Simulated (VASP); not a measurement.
# CoSi2 (R-3m) in VASP: single point with PBE

Aim: the single point of CoSi2 with PBE.

All numbers are computed with VASP 6.6.1; they aren't measurements. Logs are shortened: lines on timing, memory, paths and dates and some standing lists are left out, and cuts for length are marked.

## 1. The cell of the first run

The structure is trigonal, space group R-3m (No. 166). The conventional cell has a = 3.790 Å, b = 3.790 Å, c = 9.284 Å, α = 90.00°, β = 90.00°, γ = 120.00°. Within 3.0 Å of Co (site symmetry -3m) lie 8 Si at 2.30 to 2.40 Å. Si (site symmetry 3m) has 4 Co at 2.30 to 2.40 Å and 6 Si at 2.60 to 2.77 Å within 3.0 Å.

## 2. Single point, PBE (atoms displaced along a vibrational mode)

The input, INCAR:

```
  ALGO = Normal
  EDIFF = 1E-6
  ENCUT = 520
  GGA = PE
  ISIF = 2
  ISMEAR = 0
  LASPH = True
  LCHARG = True
  LELF = True
  LREAL = False
  LVHAR = True
  LWAVE = False
  NBANDS = 16
  NELM = 60
  PREC = Accurate
  SIGMA = 0.15
```

The input, KPOINTS:

```
k-points
0
Gamma
  16 16 16
```

The input, POSCAR:

```
CoSi2
1.0
    0.0000000000      2.6799390597      2.6799390597
    2.6799390597      0.0000000000      2.6799390597
    2.6799390597      2.6799390597      0.0000000000
Co Si
1 2
Direct
    0.0000000000      0.0000000000      0.0000000000
    0.2580787789      0.2580787789      0.2580787789
    0.7419212211      0.7419212211      0.7419212211
```

Potentials or basis: VASP PAW PBE potentials, release 64 (Co, Si).

Command:

```sh
$ cat potpaw_PBE.64/Co/POTCAR potpaw_PBE.64/Si/POTCAR > POTCAR
$ mpirun -np 1 vasp_std > vasp.out
```

OUTCAR:

```text
EDIFF = 1E-6
   ENCUT = 520
   GGA = PE
   ISIF = 2
   ISMEAR = 0
   LASPH = True
   LREAL = False
   NELM = 60
   PREC = Accurate

 ion  position               nearest neighbor table
   1  0.000  0.000  0.000-   3 2.30   3 2.30   3 2.30   2 2.30   2 2.30   2 2.30   3 2.40   2 2.40

   2  0.258  0.258  0.258-   1 2.30   1 2.30   1 2.30   1 2.40   3 2.60   3 2.60   3 2.60   3 2.77
                             3 2.77   3 2.77
   3  0.742  0.742  0.742-   1 2.30   1 2.30   1 2.30   1 2.40   2 2.60   2 2.60   2 2.60   2 2.77
                             2 2.77   2 2.77

  LATTYP: Found a face centered cubic cell.
 ALAT       =     5.3598781194

  Lattice vectors:

 A1 = (   0.0000000000,   2.6799390597,   2.6799390597)
 A2 = (   2.6799390597,   0.0000000000,   2.6799390597)
 A3 = (   2.6799390597,   2.6799390597,   0.0000000000)

Analysis of symmetry for initial positions (statically):
=====================================================================
 Subroutine PRICEL returns:
 Original cell was already a primitive cell.

 Routine SETGRP: Setting up the symmetry group for a
 face centered cubic supercell.

 Subroutine GETGRP returns: Found 12 space group operations
 (whereof 12 operations were pure point group operations)
 out of a pool of 48 trial point group operations.

The static configuration has the point symmetry D_3d.

Analysis of symmetry for dynamics (positions and initial velocities):
=====================================================================
 Subroutine PRICEL returns:
 Original cell was already a primitive cell.

 Routine SETGRP: Setting up the symmetry group for a
 face centered cubic supercell.

 Subroutine GETGRP returns: Found 12 space group operations
 (whereof 12 operations were pure point group operations)
 out of a pool of 48 trial point group operations.

The dynamic configuration has the point symmetry D_3d.

 Subroutine INISYM returns: Found 12 space group operations
 (whereof 12 operations are pure point group operations),
 and found     1 'primitive' translations

----------------------------------------------------------------------------------------

                                     Primitive cell

[... 87 lines left out ...]
   LNONCOLLINEAR =      F non collinear calculations
   LSORBIT =      F    spin-orbit coupling
   LASPH  =      T    aspherical Exc in radial PAW
   ENCUT  =  520.0 eV  38.22 Ry    6.18 a.u.   7.05  7.05  7.05*2*pi/ulx,y,z
   NELM   =     60;   NELMIN=  2; NELMDL= -5     # of ELM steps
   EDIFF  = 0.1E-05   stopping-criterion for ELM
   LREAL  =      F    real-space projection
   EDIFFG = 0.1E-04   stopping-criterion for IOM
   NSW    =      0    number of steps for IOM
   IBRION =     -1    ionic relax: 0-MD 1-quasi-New 2-CG
   NFREE  =      0    steps in history (QN), initial steepest desc. (CG)
   ISIF   =      2    stress and relaxation
   ISYM   =      2    0-nonsym 1-usesym 2-fastsym
   POTIM  = 0.5000    time-step for ionic-motion
   TEBEG  =    0.0;   TEEND  =   0.0 temperature during run
   PSTRESS=    0.0 pullay stress
   NELECT =      17.0000    total number of electrons
   NUPDOWN=      -1.0000    fix difference up-down
   EMIN   =  10.00;   EMAX   =-10.00  energy-range for DOS
   EFERMI =   0.00;   METHOD = LEGACY
   ISMEAR =     0;   SIGMA  =   0.15  broadening in eV -4-tet -1-fermi 0-gaus
   EFERMI_NEDOS =   21; number of points for ismear=-14 and -15
   IALGO  =     38    algorithm
   IMIX   =      4    mixing-type and parameters
     AMIX     =   0.40;   BMIX     =  1.00
     AMIX_MAG =   1.60;   BMIX_MAG =  1.00
  volume/ion in A,a.u.               =      12.83        86.59
  Fermi-wavevector in a.u.,A,eV,Ry     =   1.246684  2.355890 21.146444  1.554220
  Thomas-Fermi vector in A             =   2.380850
   LORBIT       =      0    0 simple, 1 ext, 2 COOP (PROOUT), +10 PAW based schemes
   GGA     = PE    functional components
   LHFCALC =     F    Hartree Fock is set to
   AEXX    =    0.0000 exact exchange contribution
   IVDW    =     0    specifies the selected vdW correction
   LEPSILON=     F    determine dielectric tensor
   LRPA    =     F    only Hartree local field effects (RPA)
 non-spin polarized calculation
 Gauss-broadening in eV      SIGMA  =   0.15
  energy-cutoff  :      520.00
  volume of cell :       38.50
 maximum number of plane-waves:      1056
   NGX = 15   NGY = 15   NGZ = 15

 number of electron      16.9999994 magnetization

 Free energy of the ion-electron system (eV)
  ---------------------------------------------------
  ext. energy  EPLUGINS =         0.00000000
  ---------------------------------------------------
  free energy    TOTEN  =       -19.24189211 eV

  energy without entropy =      -19.23005152  energy(sigma->0) =      -19.23597181

 E-fermi :  10.0688     XC(G=0): -11.7333

 val. band max:       10.0675465326   @ k =   0.2500   0.2500   0.0000
 cond. band min:      10.0721632221   @ k =   0.2500   0.1875   0.0625
 fundamental gap:      0.0046166895
 Fermi energy:        10.0687611062

 k-point     1 :       0.0000    0.0000    0.0000
  band No.  band energies     occupation
      1      -3.0632      2.00000
      2       5.9175      2.00000
      3       5.9175      2.00000
      4       6.1212      2.00000
      5       8.1729      2.00000
      6       8.1729      2.00000
[... 433 lines left out ...]
      3       5.9660      2.00000
      4       6.0467      2.00000
      5       7.9518      2.00000
      6       8.2180      2.00000
[... 8 lines left out ...]
     15      16.4502      0.00000
     16      16.7683      0.00000

 [... further k-points ...]

------------------------ aborting loop because EDIFF is reached ----------------------------------------

  FORCE on cell =-STRESS in cart. coord.  units (eV):
  Direction    XX          YY          ZZ          XY          YZ          ZX
  --------------------------------------------------------------------------------------
  -------------------------------------------------------------------------------------
  Total        0.1431523      0.1431523      0.1431523     -0.7136674     -0.7136674     -0.7136674
  in kB        5.9580515      5.9580515      5.9580515    -29.7030926    -29.7030926    -29.7030926
  external PRESSURE =       5.9580515 kB  Pullay stress =       0.0000000 kB

 VOLUME and BASIS-vectors are now :
 -----------------------------------------------------------------------------
  energy-cutoff  :      520.00
  volume of cell :       38.50
      direct lattice vectors                 reciprocal lattice vectors
     0.000000000  2.679939060  2.679939060    -0.186571407  0.186571407  0.186571407
     2.679939060  0.000000000  2.679939060     0.186571407 -0.186571407  0.186571407
     2.679939060  2.679939060  0.000000000     0.186571407  0.186571407 -0.186571407

 POSITION                                       TOTAL-FORCE (eV/Angst)
 -----------------------------------------------------------------------------------
      0.00000      0.00000      0.00000        -0.000000      0.000000     -0.000000
      1.38327      1.38327      1.38327        -0.439968     -0.439968     -0.439968
      3.97661      3.97661      3.97661         0.439968      0.439968      0.439968
 -----------------------------------------------------------------------------------
    total drift:                               -0.000000      0.000000      0.000000

  FREE ENERGIE OF THE ION-ELECTRON SYSTEM (eV)
  ---------------------------------------------------
  free  energy   TOTEN  =       -19.2418921050 eV

  energy  without entropy=      -19.2300515182  energy(sigma->0) =      -19.23597181
```

OSZICAR:

```text
N       E                     dE             d eps       ncg     rms          rms(c)
DAV:   1     0.605626327868E+02    0.60563E+02   -0.67810E+03 13392   0.101E+03
DAV:   2    -0.175312807714E+02   -0.78094E+02   -0.69766E+02 15088   0.202E+02
DAV:   3    -0.206122080865E+02   -0.30809E+01   -0.30224E+01 17352   0.444E+01
DAV:   4    -0.206656172331E+02   -0.53409E-01   -0.53375E-01 16144   0.563E+00
DAV:   5    -0.206672123087E+02   -0.15951E-02   -0.15950E-02 17672   0.990E-01    0.144E+01
DAV:   6    -0.244033087771E+02   -0.37361E+01   -0.24711E+01 14048   0.103E+02    0.180E+01
DAV:   7    -0.192698915732E+02    0.51334E+01   -0.11090E+01 16760   0.811E+01    0.321E+00
DAV:   8    -0.192754518835E+02   -0.55603E-02   -0.77003E-01 16264   0.592E+00    0.196E+00
DAV:   9    -0.192419751383E+02    0.33477E-01   -0.93848E-02 15792   0.572E+00    0.497E-01
DAV:  10    -0.192420711639E+02   -0.96026E-04   -0.71660E-03 18776   0.137E+00    0.155E-01
DAV:  11    -0.192418622415E+02    0.20892E-03   -0.94840E-04 17592   0.570E-01    0.350E-02
DAV:  12    -0.192418934845E+02   -0.31243E-04   -0.88907E-05 15520   0.667E-02    0.177E-02
DAV:  13    -0.192418917066E+02    0.17779E-05   -0.92815E-06 17584   0.476E-02    0.777E-03
DAV:  14    -0.192418921050E+02   -0.39844E-06   -0.85503E-07  9640   0.904E-03
   1 F= -.19241892E+02 E0= -.19235972E+02  d E =-.118406E-01
```

stdout:

```text
POSCAR found type information on POSCAR CoSi
 POSCAR found :  2 types and       3 ions
 scaLAPACK will be used
 LDA part: xc-table for (Slater+PW92), standard interpolation
 POSCAR, INCAR and KPOINTS ok, starting setup
 FFT: planning ... GRIDC
 FFT: planning ... GRID_SOFT
 FFT: planning ... GRID
 WAVECAR not read
 entering main loop
```

Run time: 4.8 min. Hardware: 1 thread of Intel Xeon Platinum 8375C at 2.90GHz (Ice Lake), shared host; peak memory 0.35 GiB.

What came out:

* Free energy: -19.2419 eV
* Pressure: 0.6 GPa
* Largest force: 0.762 eV/Å
* Band gap on the k mesh: zero (an odd number of electrons rules out a gap without spin polarisation)

Forces in eV/Å, atoms in the order of the input:
```
Co   0.000  0.000  0.000
Si  -0.440 -0.440 -0.440
Si   0.440  0.440  0.440
```

Caveat: the cell differs from its parent crystal (atoms displaced along a vibrational mode); the run has no spin polarisation.
